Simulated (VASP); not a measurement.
The system is GaN.

```
Ga N
1.0
     3.21862    0.00000    0.00000
    -1.60931    2.78741    0.00000
     0.00000    0.00000    5.24353
Ga N
2 2
Cartesian
  1.6093 0.9291 2.6172
  0.0000 1.8583 5.2390
  1.6093 0.9291 4.5926
  0.0000 1.8583 1.9709
```

Base run:

```yaml
Program: VASP 6.6.1
Functional: PBE
Potentials_or_basis: VASP PAW PBE potentials, release 64 (Ga_d, N)
Cutoff: 600 eV
k_mesh: 10 × 10 × 5
Occupations: fermi-dirac, width 0.01 eV
Spin: no spin polarisation
```

Its results: band gap on the k mesh 1.71 eV; pressure -0.1 GPa.

Problem. The run is repeated on the same cell with these changes: functional from PBE to r2SCAN; cutoff from 600 eV to 660 eV. What comes out?

Solution. Band gap on the k mesh 2.11 eV; pressure -5.2 GPa.

Caveats: the cell stands under tension (at least some runs); the PAW data sets were made with another functional, which shifts forces and pressure a little (at least some runs).

Wall times with 4 atoms in the input: PBE single point, 2.3 min; r2SCAN single point, 11 min. They ran on one MPI rank of AMD EPYC 7571. Launch command: `mpirun -np 1 vasp_std > vasp.out`. This isn't a like-for-like benchmark. The hosts were shared with other jobs, which can slow a run.
